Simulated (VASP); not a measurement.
# GaSb (scan) (Imm2) in VASP: a series of runs, part 2 of 2

VASP 6.6.1. Earlier steps stand in the parts before.

## 3. Single point, r2SCAN (strained cell)

Contents of POSCAR:

```
GaSb
1.0
    0.0245282344      3.0598972394      3.0353690050
    3.0598972394      0.0245282344      3.0353690050
    3.0844254737      3.0844254737     -0.0000000001
Ga Sb
1 1
Direct
    0.0011407898      0.0011407898     -0.0011407898
    0.2488592102      0.2488592102      0.2511407898
```

Contents of INCAR.step1:

```
SYSTEM = GaSb
  PREC = Accurate
  ENCUT = 520
  ISMEAR = 0
  SIGMA = 0.02
  LREAL = .False.
  LASPH = .True.
  NELM = 100
  NBANDS = 16
  GGA = PE
  ALGO = Normal
  EDIFF = 1E-4
  LWAVE = .True.
  LCHARG = .False.
```

Contents of INCAR.step2:

```
SYSTEM = GaSb
  PREC = Accurate
  ENCUT = 520
  EDIFF = 1E-7
  ISMEAR = 0
  SIGMA = 0.02
  LREAL = .False.
  LASPH = .True.
  NELM = 100
  ALGO = Normal
  ISIF = 2
  LWAVE = .False.
  LCHARG = .False.
  METAGGA = R2SCAN
  LMIXTAU = .True.
  NBANDS = 16
  ISTART = 1
```

Contents of KPOINTS:

```
Automatic mesh
0
Gamma
  8 8 8
  0 0 0
```

Potentials or basis: VASP PAW PBE potentials, release 64 (Ga_d, Sb).

Command:

```console
cat potpaw_PBE.64/Ga_d/POTCAR potpaw_PBE.64/Sb/POTCAR > POTCAR
cp INCAR.step1 INCAR
mpirun -np 1 vasp_std > vasp.out
cp INCAR.step2 INCAR
mpirun -np 1 vasp_std > vasp.out
```

OUTCAR:

```text
SYSTEM = GaSb
   PREC = Accurate
   ENCUT = 520
   EDIFF = 1E-7
   ISMEAR = 0
   LREAL = .False.
   LASPH = .True.
   NELM = 100
   ISIF = 2
   METAGGA = R2SCAN
   ISTART = 1

 ion  position               nearest neighbor table
   1  0.001  0.001  0.999-   2 2.64   2 2.64   2 2.65   2 2.65
   2  0.249  0.249  0.251-   1 2.64   1 2.64   1 2.65   1 2.65

  LATTYP: Found a body centered orthorhombic cell.
 ALAT       =     4.2926600137
 B/A-ratio  =     1.0161616161
 C/A-ratio  =     1.4142135624

  Lattice vectors:

 A1 = (   3.0598972393,   0.0245282343,  -3.0353690051)
 A2 = (  -3.0598972394,  -0.0245282344,  -3.0353690050)
 A3 = (   0.0245282344,   3.0598972394,   3.0353690050)

Analysis of symmetry for initial positions (statically):
=====================================================================
 Subroutine PRICEL returns:
 Original cell was already a primitive cell.

 Routine SETGRP: Setting up the symmetry group for a
 body centered orthorhombic supercell.

 Subroutine GETGRP returns: Found  4 space group operations
 (whereof  4 operations were pure point group operations)
 out of a pool of  8 trial point group operations.

The static configuration has the point symmetry C_2v.

[... 155 lines left out ...]
  ---------------------------------------------------
  free energy    TOTEN  =       -37.59585067 eV

  energy without entropy =      -37.59585067  energy(sigma->0) =      -37.59585067

 E-fermi :   4.9804     XC(G=0):  -9.7550

 val. band max:        4.8100145115   @ k =   0.0000   0.0000   0.0000
 cond. band min:       5.2617938887   @ k =   0.0000   0.0000   0.0000
 fundamental gap:      0.4517793773
 Fermi energy:         4.9804443442

 k-point     1 :       0.0000    0.0000    0.0000
  band No.  band energies     occupation
      1     -10.7519      2.00000
      2     -10.7518      2.00000
      3     -10.7508      2.00000
      4     -10.6940      2.00000
      5     -10.6928      2.00000
      6      -7.2231      2.00000
[... 433 lines left out ...]
      3     -10.7426      2.00000
      4     -10.6960      2.00000
      5     -10.6924      2.00000
      6      -6.6052      2.00000
[... 8 lines left out ...]
     15      13.3925      0.00000
     16      13.8202      0.00000

 [... further k-points ...]
[... 5 lines left out ...]
  --------------------------------------------------------------------------------------
  -------------------------------------------------------------------------------------
  Total        0.2689177      0.2689177      0.4011341     -0.2535883      0.0000000      0.0000000
  in kB        7.5805847      7.5805847     11.3076638     -7.1484608      0.0000000      0.0000000
  external PRESSURE =       8.8229444 kB  Pullay stress =       0.0000000 kB

 VOLUME and BASIS-vectors are now :
 -----------------------------------------------------------------------------
  energy-cutoff  :      520.00
  volume of cell :       56.84
      direct lattice vectors                 reciprocal lattice vectors
     0.024528234  3.059897239  3.035369005    -0.164724618  0.164724618  0.164724618
     3.059897239  0.024528234  3.035369005     0.164724618 -0.164724618  0.164724618
     3.084425474  3.084425474 -0.000000000     0.162104743  0.162104743 -0.164724618

 POSITION                                       TOTAL-FORCE (eV/Angst)
 -----------------------------------------------------------------------------------
      3.08443      3.08443      0.00693        -0.000000     -0.000000     -0.001412
      1.54221      1.54221      1.51076         0.000000      0.000000      0.001412
 -----------------------------------------------------------------------------------
    total drift:                               -0.000016     -0.000016     -0.002618

  FREE ENERGIE OF THE ION-ELECTRON SYSTEM (eV)
  ---------------------------------------------------
  free  energy   TOTEN  =       -37.5958506740 eV

  energy  without entropy=      -37.5958506740  energy(sigma->0) =      -37.59585067
```

Run time: 3.2 min. Hardware: 1 thread of Intel Xeon Platinum 8375C at 2.90GHz (Ice Lake), shared host; peak memory 0.24 GiB.

What came out:

* Free energy: -37.5959 eV
* Pressure: 0.9 GPa
* Band gap on the k mesh: 0.45 eV, direct

Levels at points of the mesh, in eV from the valence-band top:
```csv
k point,band 6,band 7,band 8,band 9,band 10,band 11,band 12,band 13
"(0.00, 0.00, 0.00)",-12.03,-0.13,-0.02,0.00,0.45,2.87,2.92,3.01
"(0.50, 0.00, 0.00)",-10.26,-6.66,-1.37,-1.26,0.57,3.89,3.98,6.83
"(0.50, 0.50, 0.00)",-9.37,-7.11,-2.89,-2.72,0.98,1.42,9.22,9.32
"(0.00, 0.00, 0.50)",-10.32,-6.68,-1.24,-1.23,0.73,3.99,4.00,6.92
"(0.50, 0.00, 0.50)",-9.40,-7.15,-2.76,-2.75,1.08,1.44,9.24,9.24
```

Caveat: the cell differs from its parent crystal (strained cell); the PAW data sets were made with another functional, which shifts forces and pressure a little; spin-orbit coupling is left out, which moves the levels of the heavy elements. A k mesh can miss the band edges.

## 4. Relaxation of the atoms, r2SCAN (strained cell)

Contents of POSCAR:

```
GaSb
1.0
    0.0245282344      3.0598972394      3.0353690050
    3.0598972394      0.0245282344      3.0353690050
    3.0844254737      3.0844254737      0.0000000000
Ga Sb
1 1
Direct
    0.0000000000      0.0000000000      0.0000000000
    0.2500000000      0.2500000000      0.2500000000
```

Contents of INCAR.step1:

```
SYSTEM = GaSb
  ALGO = Normal
  EDIFF = 1E-4
  ENCUT = 520
  GGA = PE
  ISMEAR = 0
  LASPH = .TRUE.
  LCHARG = .FALSE.
  LREAL = .FALSE.
  LWAVE = .TRUE.
  NELM = 100
  PREC = Accurate
  SIGMA = 0.02
```

Contents of INCAR.step2:

```
SYSTEM = GaSb
  ALGO = Normal
  EDIFF = 1E-6
  EDIFFG = -0.002
  ENCUT = 520
  IBRION = 2
  ISIF = 2
  ISMEAR = 0
  ISTART = 1
  LASPH = .TRUE.
  LCHARG = .FALSE.
  LMIXTAU = .TRUE.
  LREAL = .FALSE.
  LWAVE = .FALSE.
  METAGGA = R2SCAN
  NELM = 100
  NSW = 60
  PREC = Accurate
  SIGMA = 0.02
```

Contents of KPOINTS:

```
k-points
0
G
  8 8 8
  0 0 0
```

Command:

```console
cat potpaw_PBE.64/Ga_d/POTCAR potpaw_PBE.64/Sb/POTCAR > POTCAR
cp INCAR.step1 INCAR
mpirun -np 1 vasp_std > vasp.out
cp INCAR.step2 INCAR
mpirun -np 1 vasp_std > vasp.out
```

It took 3.7 min on 1 thread of Intel Xeon Platinum 8375C at 2.90GHz (Ice Lake), shared host; peak memory 0.25 GiB.

It converged, with:

```yaml
Free_energy: -37.5958 eV
Energy_gained_by_relaxing: 0.4 meV/atom
Ionic_steps: 3
Pressure_after_relaxing: 0.9 GPa
Band_gap_on_the_k_mesh: 0.45 eV, direct
```

Stress tensor (GPa, compression positive):
```
 0.76 -0.72  0.00
-0.72  0.76  0.00
 0.00  0.00  1.13
```

Step by step:
| step | energy change (eV) | largest force (eV/Å) | pressure (GPa) |
| --- | --- | --- | --- |
| 1 | 0.0000 | 0.1158 | 0.92 |
| 2 | -0.0008 | 0.0212 | 0.89 |
| 3 | -0.0008 | 0.0013 | 0.88 |

Final structure:
```
CELL_PARAMETERS angstrom
0.02453 3.05990 3.03537
3.05990 0.02453 3.03537
3.08443 3.08443 0.00000
ATOMIC_POSITIONS crystal
Ga 0.00112 0.00112 0.99888
Sb 0.24888 0.24888 0.25112
```

Levels at points of the mesh, in eV from the valence-band top:
| k point | band 7 | band 8 | band 9 | band 10 | band 11 | band 12 |
| --- | --- | --- | --- | --- | --- | --- |
| (0.00, 0.00, 0.00) | -0.13 | -0.02 | 0.00 | 0.45 | 2.87 | 2.92 |
| (0.50, 0.00, 0.00) | -6.66 | -1.37 | -1.26 | 0.57 | 3.89 | 3.98 |
| (0.50, 0.50, 0.00) | -7.11 | -2.89 | -2.72 | 0.98 | 1.42 | 9.22 |
| (0.00, 0.00, 0.50) | -6.68 | -1.24 | -1.23 | 0.73 | 3.99 | 4.00 |
| (0.50, 0.00, 0.50) | -7.14 | -2.76 | -2.75 | 1.09 | 1.44 | 9.24 |

Caveat: the cell differs from its parent crystal (strained cell); the PAW data sets were made with another functional, which shifts forces and pressure a little; spin-orbit coupling is left out, which moves the levels of the heavy elements.

## 5. Overview

| task | cell | smearing | gap on the mesh (eV) | pressure (GPa) |
| --- | --- | --- | --- | --- |
| single point | a = 4.310, b = 4.310, c = 4.360 Å, angles 59.6, 59.6, 59.7°, 2 atoms | gaussian 0.01 eV | 0.46 | 0.9 |
| single point | a = 4.310, b = 4.310, c = 4.362 Å, angles 59.6, 59.6, 59.7°, 2 atoms | gaussian 0.02 eV | 0.45 | 0.9 |
| relaxation of the atoms | atoms relaxed from a = 4.310, b = 4.310, c = 4.362 Å, angles 59.6, 59.6, 59.7°, 2 atoms | gaussian 0.02 eV | 0.45 | 0.9 |

Alike in all rows: level r2SCAN; potentials or basis VASP PAW PBE potentials, release 64 (Ga_d, Sb); no spin polarisation; k mesh 8 × 8 × 8; cutoff (eV) 520.

Caveats: the PAW data sets were made with another functional, which shifts forces and pressure a little; spin-orbit coupling is left out, which moves the levels of the heavy elements.

Total energies depend on the potentials used, so only differences within one code and one set of settings carry meaning.
